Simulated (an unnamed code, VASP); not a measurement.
One calculation of V, two programs

```xyz
1
Lattice="2.0847 1.2036 0.8928 -2.0847 1.2036 0.8928 0.0000 -2.4071 0.8928" Properties=species:S:1:pos:R:3 pbc="T T T"
V     0.0000    0.0000    0.0000
```

Alike in both runs: task relaxation of cell and atoms; functional PBE; k mesh 27 × 27 × 27; occupations gaussian, width 0.1 eV; no spin polarisation.

|  | VASP | unnamed code |
| --- | --- | --- |
| version | VASP 6.6.1 | unnamed code |
| potentials or method | VASP PAW PBE potentials, release 64 (V_sv) | scalar-relativistic, plane waves, PAW |
| plane-wave cutoff (eV) | 500 | 420 |
| valence electrons in the cell | 13 | 13 |

|  | VASP | unnamed code | unnamed code less VASP |
| --- | --- | --- | --- |
| gap on the k mesh at the Fermi level, each at its own relaxed structure (eV) | none | none | - |
| relaxed volume (Å³/atom) | 13.46 | 13.46 | -0.008 |
| relaxed length of the cell vector where the two differ most in proportion (Å) | 2.594 | 2.595 | +0.0006 |

A gap of «none» marks a metal or a gap that the smearing closes.
